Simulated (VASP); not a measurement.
# SnH (P-3m1) in VASP: single point with PBE

Aim: the single point of SnH with PBE.

Program: VASP 6.6.1. These are calculated values, not measurements. Logs are shortened: lines on timing, memory, paths and dates and some standing lists are left out, and cuts for length are marked.

### Step 1. The cell of the first run

It takes space group P-3m1 (No. 164, trigonal). The conventional cell has a = 4.963 Å, b = 4.963 Å, c = 3.415 Å, α = 90.00°, β = 90.00°, γ = 120.00°. Within 3.9 Å of Sn (site symmetry 3m) lie 12 H at 3.00 to 3.83 Å and 8 Sn at 3.00 to 3.81 Å. Within 1.0 Å of H (site symmetry 3m) lie 1 H at 0.76 Å.

### Step 2. Single point, PBE

The input, INCAR:

```
PREC = Accurate
ENCUT = 500
EDIFF = 1E-6
ISMEAR = 0
SIGMA = 0.1
LREAL = F
LASPH = T
NELM = 120
ALGO = Normal
ISIF = 2
LWAVE = F
LCHARG = T
GGA = PE
LELF = T
LVHAR = T
NBANDS = 23
GGA_COMPAT = F
```

The input, KPOINTS:

```
Automatic mesh
0
Gamma
  12 12 8
```

The input, POSCAR:

```
SnH
1.0
    4.9630057074      0.0000000000      0.0000000000
   -2.4815028537      4.2980890218      0.0000000000
    0.0000000000      0.0000000000      3.4154958069
Sn H
2 2
Direct
    0.3333333333      0.6666666667      0.1318344871
    0.6666666667      0.3333333333      0.8681655129
    0.0000000000      0.0000000000      0.3882679805
    0.0000000000      0.0000000000      0.6117320195
```

Potentials or basis: VASP PAW PBE potentials, release 64 (Sn_d, H).

The run is started by

```bash
$ cat potpaw_PBE.64/Sn_d/POTCAR potpaw_PBE.64/H/POTCAR > POTCAR
$ mpirun -np 1 vasp_std > vasp.out
```

OUTCAR:

```text
PREC = Accurate
   ENCUT = 500
   EDIFF = 1E-6
   ISMEAR = 0
   LREAL = F
   LASPH = T
   NELM = 120
   ISIF = 2
   GGA = PE

 ion  position               nearest neighbor table
   1  0.333  0.667  0.132-   2 3.00   2 3.00   2 3.00
   2  0.667  0.333  0.868-   1 3.00   1 3.00   1 3.00
   3  0.000  0.000  0.388-   4 0.76
   4  0.000  0.000  0.612-   3 0.76

  LATTYP: Found a hexagonal cell.
 ALAT       =     4.9630057074
 C/A-ratio  =     0.6881909891

  Lattice vectors:

 A1 = (   4.9630057074,   0.0000000000,   0.0000000000)
 A2 = (  -2.4815028537,   4.2980890218,   0.0000000000)
 A3 = (   0.0000000000,   0.0000000000,   3.4154958069)

Analysis of symmetry for initial positions (statically):
=====================================================================
 Subroutine PRICEL returns:
 Original cell was already a primitive cell.

 Routine SETGRP: Setting up the symmetry group for a
 hexagonal supercell.

 Subroutine GETGRP returns: Found 12 space group operations
 (whereof 12 operations were pure point group operations)
 out of a pool of 24 trial point group operations.

The static configuration has the point symmetry D_3d.

Analysis of symmetry for dynamics (positions and initial velocities):
=====================================================================
 Subroutine PRICEL returns:
 Original cell was already a primitive cell.

 Routine SETGRP: Setting up the symmetry group for a
 hexagonal supercell.

 Subroutine GETGRP returns: Found 12 space group operations
 (whereof 12 operations were pure point group operations)
 out of a pool of 24 trial point group operations.

The dynamic configuration has the point symmetry D_3d.

 Subroutine INISYM returns: Found 12 space group operations
 (whereof 12 operations are pure point group operations),
 and found     1 'primitive' translations

----------------------------------------------------------------------------------------

                                     Primitive cell

  volume of cell :      72.8574

  direct lattice vectors                    reciprocal lattice vectors
     4.963005707  0.000000000  0.000000000     0.201490802  0.116330769  0.000000000
    -2.481502854  4.298089022  0.000000000     0.000000000  0.232661537  0.000000000
     0.000000000  0.000000000  3.415495807     0.000000000  0.000000000  0.292783261

  length of vectors
     4.963005707  4.963005707  3.415495807     0.232661537  0.232661537  0.292783261

  position of ions in fractional coordinates (direct lattice)
     0.333333333  0.666666667  0.131834487
     0.666666667  0.333333333  0.868165513
     0.000000000  0.000000000  0.388267980
     0.000000000  0.000000000  0.611732020

  ion indices of the primitive-cell ions
   primitive index   ion index
                 1           1
                 2           2
                 3           3
                 4           4

----------------------------------------------------------------------------------------

 KPOINTS: Automatic mesh

Automatic generation of k-mesh.
 Grid dimensions read from file:
 generate k-points for:   12   12    8

 Generating k-lattice:

  Cartesian coordinates                     Fractional coordinates (reciprocal lattice)
     0.016790900  0.009694231  0.000000000     0.083333333  0.000000000  0.000000000
     0.000000000  0.019388461  0.000000000     0.000000000  0.083333333  0.000000000
     0.000000000  0.000000000  0.036597908     0.000000000  0.000000000  0.125000000

  Length of vectors
     0.019388461  0.019388461  0.036597908

  Shift w.r.t. Gamma in fractional coordinates (k-lattice)
     0.000000000  0.000000000  0.000000000

 Subroutine IBZKPT returns following result:
 ===========================================

 Found    131 irreducible k-points:

 Following reciprocal coordinates:
            Coordinates               Weight
  0.000000  0.000000  0.000000      1.000000
  0.083333 -0.000000  0.000000      6.000000
  0.166667  0.000000  0.000000      6.000000
  0.250000  0.000000  0.000000      6.000000
  0.333333  0.000000  0.000000      6.000000
  0.416667 -0.000000  0.000000      6.000000
[... 16 lines left out ...]
  0.166667  0.000000  0.125000      6.000000
  0.000000  0.166667  0.125000      6.000000
 [... further k-points ...]
   k-points           NKPTS =    131   k-points in BZ     NKDIM =    131   number of bands    NBANDS=     23
   number of dos      NEDOS =    301   number of ions     NIONS =      4
   total plane-waves  NPLWV =  36288
   dimension x,y,z NGX =    36 NGY =   36 NGZ =   28
   dimension x,y,z NGXF=    72 NGYF=   72 NGZF=   56
   ions per type =               2   2
   NGX,Y,Z   is equivalent  to a cutoff of  12.06, 12.06, 13.63 a.u.
   NGXF,Y,Z  is equivalent  to a cutoff of  24.12, 24.12, 27.26 a.u.
 SYSTEM =  unknown system
   PREC   = accura    normal or accurate (medium, high low for compatibility)
   ISTART =      0    job   : 0-new  1-cont  2-samecut
   ICHARG =      2    charge: 1-file 2-atom 10-const
   ISPIN  =      1    spin polarized calculation?
   LNONCOLLINEAR =      F non collinear calculations
   LSORBIT =      F    spin-orbit coupling
   LASPH  =      T    aspherical Exc in radial PAW
   ENCUT  =  500.0 eV  36.75 Ry    6.06 a.u.   9.05  9.05  6.23*2*pi/ulx,y,z
   NELM   =    120;   NELMIN=  2; NELMDL= -5     # of ELM steps
   EDIFF  = 0.1E-05   stopping-criterion for ELM
   LREAL  =      F    real-space projection
   EDIFFG = 0.1E-04   stopping-criterion for IOM
   NSW    =      0    number of steps for IOM
   IBRION =     -1    ionic relax: 0-MD 1-quasi-New 2-CG
   NFREE  =      0    steps in history (QN), initial steepest desc. (CG)
   ISIF   =      2    stress and relaxation
   ISYM   =      2    0-nonsym 1-usesym 2-fastsym
   POTIM  = 0.5000    time-step for ionic-motion
   TEBEG  =    0.0;   TEEND  =   0.0 temperature during run
   PSTRESS=    0.0 pullay stress
   NELECT =      30.0000    total number of electrons
   NUPDOWN=      -1.0000    fix difference up-down
   EMIN   =  10.00;   EMAX   =-10.00  energy-range for DOS
   EFERMI =   0.00;   METHOD = LEGACY
   ISMEAR =     0;   SIGMA  =   0.10  broadening in eV -4-tet -1-fermi 0-gaus
   EFERMI_NEDOS =   21; number of points for ismear=-14 and -15
   IALGO  =     38    algorithm
   IMIX   =      4    mixing-type and parameters
     AMIX     =   0.40;   BMIX     =  1.00
     AMIX_MAG =   1.60;   BMIX_MAG =  1.00
  volume/ion in A,a.u.               =      18.21       122.92
  Fermi-wavevector in a.u.,A,eV,Ry     =   1.217935  2.301562 20.182399  1.483364
  Thomas-Fermi vector in A             =   2.353238
   LORBIT       =      0    0 simple, 1 ext, 2 COOP (PROOUT), +10 PAW based schemes
   GGA     = PE    functional components
   LHFCALC =     F    Hartree Fock is set to
   AEXX    =    0.0000 exact exchange contribution
   IVDW    =     0    specifies the selected vdW correction
   LEPSILON=     F    determine dielectric tensor
   LRPA    =     F    only Hartree local field effects (RPA)
 non-spin polarized calculation
 Gauss-broadening in eV      SIGMA  =   0.10
  energy-cutoff  :      500.00
  volume of cell :       72.86
 maximum number of plane-waves:      1872
   NGX = 19   NGY = 19   NGZ = 13

 number of electron      30.0000020 magnetization

 Free energy of the ion-electron system (eV)
  ---------------------------------------------------
  ext. energy  EPLUGINS =         0.00000000
  ---------------------------------------------------
  free energy    TOTEN  =       -13.85102557 eV

  energy without entropy =      -13.84651603  energy(sigma->0) =      -13.84877080

 E-fermi :   5.4000     XC(G=0):  -9.3911

 val. band max:        5.3989693641   @ k =   0.3333   0.2500   0.2500
 cond. band min:       5.4056782081   @ k =   0.1667   0.1667   0.1250
 fundamental gap:      0.0067088440
 Fermi energy:         5.3999991567

 k-point     1 :       0.0000    0.0000    0.0000
  band No.  band energies     occupation
      1     -16.0011      2.00000
      2     -16.0011      2.00000
      3     -15.9869      2.00000
      4     -15.9612      2.00000
      5     -15.9292      2.00000
      6     -15.9292      2.00000
[... 15 lines left out ...]
     22      17.2277      0.00000
     23      17.2277      0.00000

 k-point     2 :       0.0833   -0.0000    0.0000
  band No.  band energies     occupation
      1     -16.0067      2.00000
      2     -16.0039      2.00000
      3     -15.9888      2.00000
      4     -15.9556      2.00000
      5     -15.9260      2.00000
      6     -15.9257      2.00000
[... 15 lines left out ...]
     22      16.6449      0.00000
     23      17.0923      0.00000

 k-point     3 :       0.1667    0.0000    0.0000
  band No.  band energies     occupation
      1     -16.0167      2.00000
      2     -16.0106      2.00000
      3     -15.9938      2.00000
      4     -15.9487      2.00000
      5     -15.9180      2.00000
      6     -15.9137      2.00000
[... 15 lines left out ...]
     22      15.8687      0.00000
     23      16.3848      0.00000

 k-point     4 :       0.2500    0.0000    0.0000
  band No.  band energies     occupation
      1     -16.0247      2.00000
      2     -16.0183      2.00000
      3     -16.0003      2.00000
      4     -15.9469      2.00000
      5     -15.9083      2.00000
      6     -15.8946      2.00000
[... 15 lines left out ...]
     22      15.1857      0.00000
     23      15.8865      0.00000

 k-point     5 :       0.3333    0.0000    0.0000
  band No.  band energies     occupation
      1     -16.0294      2.00000
      2     -16.0247      2.00000
      3     -16.0072      2.00000
      4     -15.9484      2.00000
      5     -15.8990      2.00000
      6     -15.8739      2.00000
[... 434 lines left out ...]
 k-point    22 :       0.0000    0.0833    0.1250
  band No.  band energies     occupation
      1     -16.0085      2.00000
      2     -16.0066      2.00000
      3     -15.9740      2.00000
      4     -15.9418      2.00000
      5     -15.9324      2.00000
      6     -15.9308      2.00000
[... 15 lines left out ...]
     22      14.8868      0.00000
     23      15.4995      0.00000

 k-point    23 :       0.1667    0.0000    0.1250
  band No.  band energies     occupation
      1     -16.0175      2.00000
      2     -16.0111      2.00000
      3     -15.9800      2.00000
      4     -15.9325      2.00000
      5     -15.9308      2.00000
      6     -15.9162      2.00000
[... 15 lines left out ...]
     22      14.9332      0.00000
     23      15.4669      0.00000

 k-point    24 :       0.0000    0.1667    0.1250
  band No.  band energies     occupation
      1     -16.0153      2.00000
      2     -16.0127      2.00000
      3     -15.9794      2.00000
      4     -15.9436      2.00000
      5     -15.9229      2.00000
      6     -15.9132      2.00000
[... 15 lines left out ...]
     22      14.4940      0.00000
     23      15.6802      0.00000

 [... further k-points ...]

------------------------ aborting loop because EDIFF is reached ----------------------------------------

  FORCE on cell =-STRESS in cart. coord.  units (eV):
  Direction    XX          YY          ZZ          XY          YZ          ZX
  --------------------------------------------------------------------------------------
  -------------------------------------------------------------------------------------
  Total       -0.0427891     -0.0427891     -0.0559569      0.0000000     -0.0000000      0.0000000
  in kB       -0.9409576     -0.9409576     -1.2305235      0.0000000     -0.0000000      0.0000000
  external PRESSURE =      -1.0374796 kB  Pullay stress =       0.0000000 kB

 VOLUME and BASIS-vectors are now :
 -----------------------------------------------------------------------------
  energy-cutoff  :      500.00
  volume of cell :       72.86
      direct lattice vectors                 reciprocal lattice vectors
     4.963005707  0.000000000  0.000000000     0.201490802  0.116330769  0.000000000
    -2.481502854  4.298089022  0.000000000     0.000000000  0.232661537  0.000000000
     0.000000000  0.000000000  3.415495807     0.000000000  0.000000000  0.292783261

 POSITION                                       TOTAL-FORCE (eV/Angst)
 -----------------------------------------------------------------------------------
     -0.00000      2.86539      0.45028         0.000000      0.000000     -0.000397
      2.48150      1.43270      2.96522        -0.000000      0.000000      0.000397
      0.00000      0.00000      1.32613         0.000000     -0.000000      0.004096
      0.00000      0.00000      2.08937         0.000000      0.000000     -0.004096
 -----------------------------------------------------------------------------------
    total drift:                               -0.000000      0.000000      0.000000

  FREE ENERGIE OF THE ION-ELECTRON SYSTEM (eV)
  ---------------------------------------------------
  free  energy   TOTEN  =       -13.8510255740 eV

  energy  without entropy=      -13.8465160265  energy(sigma->0) =      -13.84877080
```

Wall time 2.2 min (1 thread of Intel Xeon 8481C, shared host); peak memory 0.3 GiB.

What came out:

| Item | Value |
| --- | --- |
| Free energy | -13.8510 eV |
| Pressure | -0.1 GPa |
| Largest force | 0.004 eV/Å |
| Band gap on the k mesh | zero (bands 15 and 16 overlap by 4.11 eV) |

Forces on the atoms (eV/Å):
```
Sn   0.000  0.000  0.000
Sn   0.000  0.000  0.000
H    0.000  0.000  0.004
H    0.000  0.000 -0.004
```

Caveat: spin-orbit coupling is left out, which moves the levels of the heavy elements.
